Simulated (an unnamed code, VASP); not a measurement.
# Al3Ni5 in VASP and in the unnamed code

```
CELL_PARAMETERS angstrom
3.29333 -3.52580 0.00000
3.29333 3.52580 0.00000
0.00000 0.00000 3.72035
ATOMIC_POSITIONS crystal
Al 0.50000 0.50000 0.00000
Al 0.77969 0.22031 0.50000
Al 0.22031 0.77969 0.50000
Ni 0.00000 0.00000 0.00000
Ni 0.00000 0.50000 0.00000
Ni 0.50000 0.00000 0.00000
Ni 0.27624 0.27624 0.50000
Ni 0.72376 0.72376 0.50000
```

Change from the starting cell: strain -0.0450 x Voigt [0, 1, 0, 0, 0, 0], atoms carried along.

Alike in both runs: task single point; functional PBEsol; k mesh 8 × 8 × 10; occupations gaussian, width 0.15 eV; no spin polarisation.

|  | VASP | unnamed code |
| --- | --- | --- |
| version | VASP 6.6.1 | unnamed code |
| potentials or method | VASP PAW PBE potentials, release 64 (Al, Ni_sv_GW) | scalar-relativistic, plane waves, PAW |
| plane-wave cutoff (eV) | 690 | 420 |
| valence electrons in the cell | 99 | 99 |

The unnamed code gave:

```
gap on the k mesh at the Fermi level (eV)                     : none
pressure (GPa)                                                : 9.6
traceless stress, the component that is largest in VASP (GPa) : 4.02
rms of the force components (eV/Å)                            : 0.027
```

Which values does VASP return?

gap on the k mesh at the Fermi level (eV): none; pressure (GPa): 9.0; traceless stress, the component that is largest in VASP (GPa): 4.02; rms of the force components (eV/Å): 0.028.

VASP's potentials were made for PBE, not for PBEsol. Atom by atom the forces differ by 0.001 eV/Å (rms over components). A gap of «none» marks a metal or a gap that the smearing closes. The functional is the same, so the differences come from potentials, cutoffs and numerics.

Time and hardware:

|  | VASP | unnamed code |
| --- | --- | --- |
| wall time | not given | 49 s |
| run on | 1 core | 2 threads |
| processor | Intel Xeon Platinum 8559C (Emerald Rapids) | Intel Xeon at 2.5 GHz (Skylake/Cascade Lake) |
| launch command | `mpirun -np 1 vasp_std > vasp.out` | `dft run input.yaml --threads 2 --pin off --max-ram 5120MiB --backend cpu --events-out ev --progress --plain --runs-dir out` |

Each run was timed once on a shared host, so it is rough. A time includes anything else that the run computed. The unnamed code was a development build.
